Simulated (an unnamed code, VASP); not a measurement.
One calculation of InSb, two programs

```
In Sb
1.0
    -0.02623    3.28497    3.31120
     3.28497   -0.02623    3.31120
     3.25875    3.25875    0.00000
In Sb
1 1
Cartesian
  0.0000 0.0000 -0.0083
  1.6294 1.6294 1.6639
```

Change from the starting cell: strained cell.

Alike in both runs: functional r2SCAN; k mesh 10 × 10 × 10; occupations gaussian, width 0.1 eV; no spin polarisation.

The unnamed code relaxed the structure, and its values are those at the end. VASP's run is a single point on that final structure, the one shown.

```csv
,VASP,unnamed code
version,VASP 6.6.1,unnamed code
potentials or method,"VASP PAW PBE potentials, release 64 (In_d, Sb)","scalar-relativistic, plane waves, PAW"
plane-wave cutoff (eV),550,500
valence electrons in the cell,18,28
```

```tsv
	VASP	unnamed code	unnamed code less VASP
gap on the k mesh at the Fermi level (eV)	0.08	0.07	-0.001
least direct gap on the mesh (eV)	0.08	0.07	-0.001
pressure (GPa)	-0.6	-0.6	+0.02
```

VASP's potentials were made for PBE, not for r2SCAN. VASP's potentials hold 18 valence electrons a cell and the unnamed code's 28, so a difference there can come from the potentials and not from the codes. The unnamed code's warnings: stress scf threshold loose.

Spin-orbit coupling is off throughout.

Time and hardware:

- unnamed code: 69 s of wall time on 4 threads of an AMD EPYC 7R43 (Zen 3), started by `dft run input.yaml --threads 4 --pin off --max-ram 10240MiB --backend cpu --events-out ev --progress --plain --runs-dir out`.

Each time is that of a single run on a shared host, so it is rough. The unnamed code's time covers its whole relaxation, of 4 steps. The unnamed code was a development build. These times show the scale of the cost.
